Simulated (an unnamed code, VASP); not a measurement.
# One calculation of ZnPtC6N6, two programs

The input POSCAR:

```
ZnPtC6N6
1.0
    0.0000000000      5.2620500000      5.2620500000
    5.2620500000      0.0000000000      5.2620500000
    5.2620500000      5.2620500000      0.0000000000
Zn Pt C N
1 1 6 6
Direct
    0.5000000000      0.5000000000      0.5000000000
    0.0000000000      0.0000000000      0.0000000000
    0.1902259188      0.1902259188      0.8097740812
    0.8097740812      0.8097740812      0.1902259188
    0.8097740812      0.1902259188      0.1902259188
    0.1902259188      0.8097740812      0.8097740812
    0.1902259188      0.8097740812      0.1902259188
    0.8097740812      0.1902259188      0.8097740812
    0.3000704348      0.3000704348      0.6999295652
    0.6999295652      0.6999295652      0.3000704348
    0.6999295652      0.3000704348      0.3000704348
    0.3000704348      0.6999295652      0.6999295652
    0.3000704348      0.6999295652      0.3000704348
    0.6999295652      0.3000704348      0.6999295652
```

File INCAR.step1:

```
SYSTEM = ZnPtC6N6
PREC     = Accurate       ! precision mode
ENCUT    = 520            ! plane-wave cutoff, eV
ISMEAR   = -1             ! smearing method
SIGMA    = 0.05           ! smearing width, eV
LREAL    = .False.        ! projectors in reciprocal space
LASPH    = .True.         ! aspherical terms in the spheres
NELM     = 100            ! most SCF steps
NBANDS   = 51             ! bands
GGA      = PE             ! functional
ALGO     = Normal         ! electronic algorithm
EDIFF    = 1E-4           ! SCF threshold, eV
LWAVE    = .True.         ! write WAVECAR
LCHARG   = .False.        ! write CHGCAR
```

INCAR.step2

```
SYSTEM = ZnPtC6N6
PREC     = Accurate       ! precision mode
ENCUT    = 520            ! plane-wave cutoff, eV
EDIFF    = 1E-8           ! SCF threshold, eV
ISMEAR   = -1             ! smearing method
SIGMA    = 0.05           ! smearing width, eV
LREAL    = .False.        ! projectors in reciprocal space
LASPH    = .True.         ! aspherical terms in the spheres
NELM     = 100            ! most SCF steps
ALGO     = Normal         ! electronic algorithm
ISIF     = 2              ! what is computed and relaxed
LWAVE    = .False.        ! write WAVECAR
LCHARG   = .False.        ! write CHGCAR
METAGGA  = R2SCAN         ! meta-GGA
LMIXTAU  = .True.       
LEFG     = .True.       
NBANDS   = 51             ! bands
ISTART   = 1
```

File KPOINTS:

```
Automatic mesh
0
Gamma
  5 5 5
  0 0 0
```

Input for the unnamed code:

```yaml
crystal:
  lattice:
    - [0.0, 5.26205, 5.26205]
    - [5.26205, 0.0, 5.26205]
    - [5.26205, 5.26205, 0.0]
  atoms:
    - { symbol: Zn, position: [0.5, 0.5, 0.5] }
    - { symbol: Pt, position: [0.0, 0.0, 0.0] }
    - { symbol: C, position: [0.1902259188, 0.1902259188, 0.8097740812] }
    - { symbol: C, position: [0.8097740812, 0.8097740812, 0.1902259188] }
    - { symbol: C, position: [0.8097740812, 0.1902259188, 0.1902259188] }
    - { symbol: C, position: [0.1902259188, 0.8097740812, 0.8097740812] }
    - { symbol: C, position: [0.1902259188, 0.8097740812, 0.1902259188] }
    - { symbol: C, position: [0.8097740812, 0.1902259188, 0.8097740812] }
    - { symbol: "N", position: [0.3000704348, 0.3000704348, 0.6999295652] }
    - { symbol: "N", position: [0.6999295652, 0.6999295652, 0.3000704348] }
    - { symbol: "N", position: [0.6999295652, 0.3000704348, 0.3000704348] }
    - { symbol: "N", position: [0.3000704348, 0.6999295652, 0.6999295652] }
    - { symbol: "N", position: [0.3000704348, 0.6999295652, 0.3000704348] }
    - { symbol: "N", position: [0.6999295652, 0.3000704348, 0.6999295652] }
kpoints:
  mp_grid: { grid: [5, 5, 5] }
scf:
  occupations: { method: fermi_dirac, width: 0.05 }
hamiltonian:
  xc: r2scan
  pseudopotentials: { kind: paw }
output:
  forces: true
  stress: true
  populations: true
  efg:
    quadrupole_moments_barn: { Zn: 0.122, "N": 0.02044 }
    contact_densities: true
```

Alike in both runs: task electric field gradients; functional r2SCAN; k mesh 5 × 5 × 5; occupations fermi-dirac, width 0.05 eV; no spin polarisation.

|  | VASP | unnamed code |
| --- | --- | --- |
| version | VASP 6.6.1 | unnamed code |
| potentials or method | VASP PAW PBE potentials, release 64 (Zn, Pt, C, N) | plane-wave PAW, scalar-relativistic |
| plane-wave cutoff (eV) | 520 | 500 |
| valence electrons in the cell | 76 | 84 |

|  | VASP | unnamed code | unnamed code less VASP |
| --- | --- | --- | --- |
| gap on the k mesh at the Fermi level (eV) | 5.37 | 5.45 | +0.082 |
| pressure (GPa) | 0.7 | 0.0 | -0.71 |
| rms of the force components (eV/Å) | 0.090 | 0.431 | +0.3413 |
| size of Vzz on the site where it differs most (V/Å²) | 55.1 | 41.3 | -13.75 |

VASP's potentials were made for PBE, not for r2SCAN. Atom by atom the forces differ by 0.341 eV/Å (rms over components). One of these differences is far larger than is usual between the two programs; its cause wasn't traced. VASP's potentials hold 76 valence electrons a cell and the unnamed code's 84, so a difference there can come from the potentials and not from the codes.

Spin-orbit coupling is off throughout. Noted on VASP's run: the standard files for N, O and F lose accuracy on very short bonds.

Cost of the runs:

- unnamed code: 43 s of wall time on 1 thread of an Arm Neoverse V1, started by `dft run input.yaml --threads 1 --pin off --max-ram 3072MiB --backend cpu --events-out ev --progress --plain --runs-dir out`.

Each run was timed once on a host shared with other jobs, which can slow it. A run may also have computed things that aren't shown. The unnamed code was a development build.
